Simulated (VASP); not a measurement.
# MgS (F-43m) in VASP: relaxation of the atoms with r2SCAN

Aim: the relaxation of the atoms of MgS with r2SCAN.

Everything below comes from runs of VASP 6.6.1. Logs are shortened: lines on timing, memory, paths and dates and some standing lists are left out, and cuts for length are marked.

### Step 1. The cell of the first run

Symmetry: F-43m, No. 216, cubic system. The conventional cell has a = 5.607 Å, b = 5.607 Å, c = 5.607 Å, α = 90.00°, β = 90.00°, γ = 90.00°. Within 3.2 Å of Mg (site symmetry -43m) lie 4 S at 2.43 Å. S (site symmetry -43m) has 4 Mg at 2.43 Å within 3.2 Å.

### Step 2. Relaxation of the atoms, r2SCAN (strained cell)

File POSCAR:

```
MgS
1.0
    0.0000000000      2.8034368766      2.8034368766
    2.8034368766      0.0000000000      2.8034368766
    2.8034368766      2.8034368766      0.0000000000
Mg S
1 1
Direct
    0.0000000000      0.0000000000      0.0000000000
    0.2500000000      0.2500000000      0.2500000000
```

File INCAR.step1:

```
PREC     = Accurate       # precision mode
ENCUT    = 580            # plane-wave cutoff, eV
ISMEAR   = 0              # smearing method
SIGMA    = 0.02           # smearing width, eV
LREAL    = F              # projectors in reciprocal space
LASPH    = T              # aspherical terms in the spheres
NELM     = 120            # most SCF steps
GGA      = PE             # functional
ALGO     = Normal         # electronic algorithm
EDIFF    = 1E-5           # SCF threshold, eV
LWAVE    = T              # write WAVECAR
LCHARG   = F              # write CHGCAR
GGA_COMPAT= F            
IBRION   = 2              # ionic algorithm
EDIFFG   = -0.01          # ionic threshold
NELMIN   = 4            
NSW      = 100            # ionic steps
```

File INCAR.step2:

```
PREC     = Accurate       # precision mode
ENCUT    = 580            # plane-wave cutoff, eV
EDIFF    = 1E-7           # SCF threshold, eV
ISMEAR   = 0              # smearing method
SIGMA    = 0.02           # smearing width, eV
LREAL    = F              # projectors in reciprocal space
LASPH    = T              # aspherical terms in the spheres
NELM     = 120            # most SCF steps
ALGO     = Normal         # electronic algorithm
ISIF     = 2              # what is computed and relaxed
LWAVE    = F              # write WAVECAR
LCHARG   = F              # write CHGCAR
METAGGA  = R2SCAN         # meta-GGA
LMIXTAU  = T            
IBRION   = 2              # ionic algorithm
NSW      = 60             # ionic steps
EDIFFG   = -0.002         # ionic threshold
ISTART   = 1            
GGA_COMPAT= F            
NELMIN   = 4
```

File KPOINTS:

```
Automatic mesh
0
Gamma
  6 6 6
```

Potentials or basis: VASP PAW PBE potentials, release 64 (Mg, S).

Started as:

```console
$ cat potpaw_PBE.64/Mg/POTCAR potpaw_PBE.64/S/POTCAR > POTCAR
$ cp INCAR.step1 INCAR
$ mpirun -np 1 vasp_std > vasp.out
$ cp INCAR.step2 INCAR
$ mpirun -np 1 vasp_std > vasp.out
```

OUTCAR:

```text
PREC = Accurate
   ENCUT = 580
   EDIFF = 1E-7
   ISMEAR = 0
   LREAL = F
   LASPH = T
   NELM = 120
   ISIF = 2
   METAGGA = R2SCAN
   IBRION = 2
   NSW = 60
   EDIFFG = -0.002
   ISTART = 1
   NELMIN = 4

 ion  position               nearest neighbor table
   1  0.000  0.000  0.000-   2 2.43   2 2.43   2 2.43   2 2.43
   2  0.250  0.250  0.250-   1 2.43   1 2.43   1 2.43   1 2.43

  LATTYP: Found a face centered cubic cell.
 ALAT       =     5.6068737532

  Lattice vectors:

 A1 = (   0.0000000000,   2.8034368766,   2.8034368766)
 A2 = (   2.8034368766,   0.0000000000,   2.8034368766)
 A3 = (   2.8034368766,   2.8034368766,   0.0000000000)

Analysis of symmetry for initial positions (statically):
=====================================================================
 Subroutine PRICEL returns:
 Original cell was already a primitive cell.

 Routine SETGRP: Setting up the symmetry group for a
 face centered cubic supercell.

 Subroutine GETGRP returns: Found 24 space group operations
 (whereof 24 operations were pure point group operations)
 out of a pool of 48 trial point group operations.

The static configuration has the point symmetry T_d .

Analysis of symmetry for dynamics (positions and initial velocities):
=====================================================================
 Subroutine PRICEL returns:
 Original cell was already a primitive cell.

 Routine SETGRP: Setting up the symmetry group for a
 face centered cubic supercell.

 Subroutine GETGRP returns: Found 24 space group operations
 (whereof 24 operations were pure point group operations)
 out of a pool of 48 trial point group operations.

The dynamic configuration has the point symmetry T_d .

 Subroutine INISYM returns: Found 24 space group operations
 (whereof 24 operations are pure point group operations),
 and found     1 'primitive' translations

----------------------------------------------------------------------------------------

                                     Primitive cell

  volume of cell :      44.0659

  direct lattice vectors                    reciprocal lattice vectors
     0.000000000  2.803436877  2.803436877    -0.178352509  0.178352509  0.178352509
     2.803436877  0.000000000  2.803436877     0.178352509 -0.178352509  0.178352509
     2.803436877  2.803436877  0.000000000     0.178352509  0.178352509 -0.178352509

  length of vectors
[... 77 lines left out ...]
   IBRION =      2    ionic relax: 0-MD 1-quasi-New 2-CG
   NFREE  =      1    steps in history (QN), initial steepest desc. (CG)
   ISIF   =      2    stress and relaxation
   ISYM   =      2    0-nonsym 1-usesym 2-fastsym
   POTIM  = 0.5000    time-step for ionic-motion
   TEBEG  =    0.0;   TEEND  =   0.0 temperature during run
   PSTRESS=    0.0 pullay stress
   NELECT =       8.0000    total number of electrons
   NUPDOWN=      -1.0000    fix difference up-down
   EMIN   =  10.00;   EMAX   =-10.00  energy-range for DOS
   EFERMI =   0.00;   METHOD = LEGACY
   ISMEAR =     0;   SIGMA  =   0.02  broadening in eV -4-tet -1-fermi 0-gaus
   EFERMI_NEDOS =   21; number of points for ismear=-14 and -15
   IALGO  =     38    algorithm
   IMIX   =      4    mixing-type and parameters
     AMIX     =   0.40;   BMIX     =  1.00
     AMIX_MAG =   1.60;   BMIX_MAG =  1.00
  volume/ion in A,a.u.               =      22.03       148.69
  Fermi-wavevector in a.u.,A,eV,Ry     =   0.926981  1.751740 11.691395  0.859293
  Thomas-Fermi vector in A             =   2.053001
   LORBIT       =      0    0 simple, 1 ext, 2 COOP (PROOUT), +10 PAW based schemes
   METAGGA = R2SCAN    functional components
   LHFCALC =     F    Hartree Fock is set to
   AEXX    =    0.0000 exact exchange contribution
   IVDW    =     0    specifies the selected vdW correction
   LEPSILON=     F    determine dielectric tensor
   LRPA    =     F    only Hartree local field effects (RPA)
 conjugate gradient relaxation of ions
 non-spin polarized calculation
 Gauss-broadening in eV      SIGMA  =   0.02
  energy-cutoff  :      580.00
  volume of cell :       44.07
 maximum number of plane-waves:      1420
   NGX = 15   NGY = 15   NGZ = 15

 number of electron       7.9999999 magnetization

 Free energy of the ion-electron system (eV)
  ---------------------------------------------------
  ext. energy  EPLUGINS =         0.00000000
  ---------------------------------------------------
  free energy    TOTEN  =       -15.44528521 eV

  energy without entropy =      -15.44528521  energy(sigma->0) =      -15.44528521

 E-fermi :   1.0741     XC(G=0):  -8.8933

 val. band max:        0.9530295805   @ k =   0.0000   0.0000   0.0000
 cond. band min:       5.2400410934   @ k =   0.0000   0.0000   0.0000
 fundamental gap:      4.2870115129
 Fermi energy:         1.0740858581

 k-point     1 :       0.0000    0.0000    0.0000
  band No.  band energies     occupation
      1     -10.8865      2.00000
      2       0.9530      2.00000
      3       0.9530      2.00000
      4       0.9530      2.00000
      5       5.2400      0.00000
      6       9.6231      0.00000
      7       9.6231      0.00000
      8       9.6231      0.00000
[... 155 lines left out ...]
 k-point    16 :      -0.3333    0.5000    0.1667
  band No.  band energies     occupation
      1      -9.8969      2.00000
      2      -1.6217      2.00000
      3      -0.6775      2.00000
      4      -0.3621      2.00000
      5       6.3940      0.00000
      6       8.5245      0.00000
      7      11.1979      0.00000
      8      11.2959      0.00000

------------------------ aborting loop because EDIFF is reached ----------------------------------------

  FORCE on cell =-STRESS in cart. coord.  units (eV):
  Direction    XX          YY          ZZ          XY          YZ          ZX
  --------------------------------------------------------------------------------------
  -------------------------------------------------------------------------------------
  Total        0.4407962      0.4407962      0.4407962      0.0000000     -0.0000000      0.0000000
  in kB       16.0267724     16.0267724     16.0267724      0.0000000     -0.0000000      0.0000000
  external PRESSURE =      16.0267724 kB  Pullay stress =       0.0000000 kB

 VOLUME and BASIS-vectors are now :
 -----------------------------------------------------------------------------
  energy-cutoff  :      580.00
  volume of cell :       44.07
      direct lattice vectors                 reciprocal lattice vectors
     0.000000000  2.803436877  2.803436877    -0.178352509  0.178352509  0.178352509
     2.803436877  0.000000000  2.803436877     0.178352509 -0.178352509  0.178352509
     2.803436877  2.803436877  0.000000000     0.178352509  0.178352509 -0.178352509

 POSITION                                       TOTAL-FORCE (eV/Angst)
 -----------------------------------------------------------------------------------
      0.00000      0.00000      0.00000         0.000000      0.000000      0.000000
      1.40172      1.40172      1.40172        -0.000000     -0.000000     -0.000000
 -----------------------------------------------------------------------------------
    total drift:                                0.000000      0.000000      0.000000

  FREE ENERGIE OF THE ION-ELECTRON SYSTEM (eV)
  ---------------------------------------------------
  free  energy   TOTEN  =       -15.4452852135 eV

  energy  without entropy=      -15.4452852135  energy(sigma->0) =      -15.44528521

 reached required accuracy - stopping structural energy minimisation
```

OUTCAR.step1:

```text
PREC = Accurate
   ENCUT = 580
   ISMEAR = 0
   LREAL = F
   LASPH = T
   NELM = 120
[... 390 lines left out ...]
      0.00000      0.00000      0.00000         0.000000      0.000000      0.000000
      1.40172      1.40172      1.40172        -0.000000     -0.000000     -0.000000
 -----------------------------------------------------------------------------------
    total drift:                                0.000000      0.000000      0.000000

  FREE ENERGIE OF THE ION-ELECTRON SYSTEM (eV)
  ---------------------------------------------------
  free  energy   TOTEN  =        -8.4552843459 eV

  energy  without entropy=       -8.4552843459  energy(sigma->0) =       -8.45528435

 reached required accuracy - stopping structural energy minimisation
```

OSZICAR.step1:

```text
N       E                     dE             d eps       ncg     rms          rms(c)
DAV:   1     0.277137103307E+02    0.27714E+02   -0.35748E+03   256   0.856E+02
DAV:   2    -0.725689662639E+01   -0.34971E+02   -0.33919E+02   344   0.106E+02
DAV:   3    -0.896215430444E+01   -0.17053E+01   -0.17053E+01   320   0.326E+01
DAV:   4    -0.896864645871E+01   -0.64922E-02   -0.64922E-02   424   0.237E+00
DAV:   5    -0.896865317879E+01   -0.67201E-05   -0.67201E-05   328   0.702E-02    0.411E+00
DAV:   6    -0.848532894243E+01    0.48332E+00   -0.13707E+00   256   0.563E+00    0.329E+00
DAV:   7    -0.844824128384E+01    0.37088E-01   -0.27955E-01   280   0.274E+00    0.243E+00
DAV:   8    -0.845547529730E+01   -0.72340E-02   -0.17667E-02   280   0.113E+00    0.102E+00
DAV:   9    -0.845501630460E+01    0.45899E-03   -0.97700E-04   336   0.212E-01    0.358E-01
DAV:  10    -0.845529306915E+01   -0.27676E-03   -0.64064E-04   264   0.165E-01    0.891E-02
DAV:  11    -0.845528434590E+01    0.87233E-05   -0.61568E-05   328   0.382E-02
   1 F= -.84552843E+01 E0= -.84552843E+01  d E =-.845528E+01
```

It used 57 s of CPU time on 1 thread of Intel Xeon 8481C (shared host).

Results:

```yaml
Free_energy: -15.4453 eV
Pressure_after_relaxing: 1.6 GPa
Band_gap_on_the_k_mesh: 4.29 eV
```

Final structure:
```
Mg S
1.0
     0.00000    2.80344    2.80344
     2.80344    0.00000    2.80344
     2.80344    2.80344    0.00000
Mg S
1 1
Cartesian
  0.0000 0.0000 0.0000
  1.4017 1.4017 1.4017
```

Caveat: the cell differs from its parent crystal (strained cell); the relaxation stopped at its first step, so nothing moved; the PAW data sets were made with another functional, which shifts forces and pressure a little.
